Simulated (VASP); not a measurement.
Runs of VASP 6.6.1 on MoS2. The structure is that of space group R3m (No. 160), or close to it. The cells are those of the table. 

| task | cell | gap on the mesh (eV) | pressure (GPa) | largest force (eV/Å) |
| --- | --- | --- | --- | --- |
| single point | a = 6.411 Å, angles 28.7°, 3 atoms | 0.76 | (a) | 1.09 |
| electric field gradients | a = 6.470, b = 6.365, c = 6.338 Å, angles 28.5, 29.0, 28.5°, 3 atoms | (b) | 9.6 | 1.55 |
| single point | a = 6.474 Å, angles 28.7°, 3 atoms | 0.76 | 2.7 | 0.57 |
| single point | a = 6.347 Å, angles 28.7°, 3 atoms | 0.76 | 12.8 | 1.66 |
| single point | a = 6.259 Å, angles 28.7°, 3 atoms | 0.75 | 21.5 | 2.53 |

Alike in all rows: level PBE; potentials or basis VASP PAW PBE potentials, release 64 (Mo_sv, S); no spin polarisation; k mesh 13 × 13 × 13; cutoff (eV) 520; smearing fermi-dirac 0.05 eV.

Question: Fill in the values left out.

Answer: (a) 7.4; (b) 0.72.

Caveats: forces of over 1 eV/Å act on the atoms, so gaps and moduli don't describe the material at rest (at least some runs); the stress differs along the axes, from 5 to 12 GPa (at least some runs); the stress differs along the axes, from 7 to 14 GPa (at least some runs); the stress differs along the axes, from 1 to 7 GPa (at least some runs); the stress differs along the axes, from 10 to 18 GPa (at least some runs); the stress differs along the axes, from 19 to 27 GPa (at least some runs).

A k mesh can miss the band edges, and the runs leave out spin-orbit coupling on Mo.

Run times: 5 timed runs behind this (inputs of 3 atoms) took 7.1 to 30 min of wall time each (median 7.3 min), on 1 to 4 MPI ranks of AMD EPYC 9R45 (Zen 5) or virtual AMD Turin. Launch command of the longest: `mpirun -np 4 vasp_std > vasp.out`. The hosts were shared with other jobs, which can slow a run.
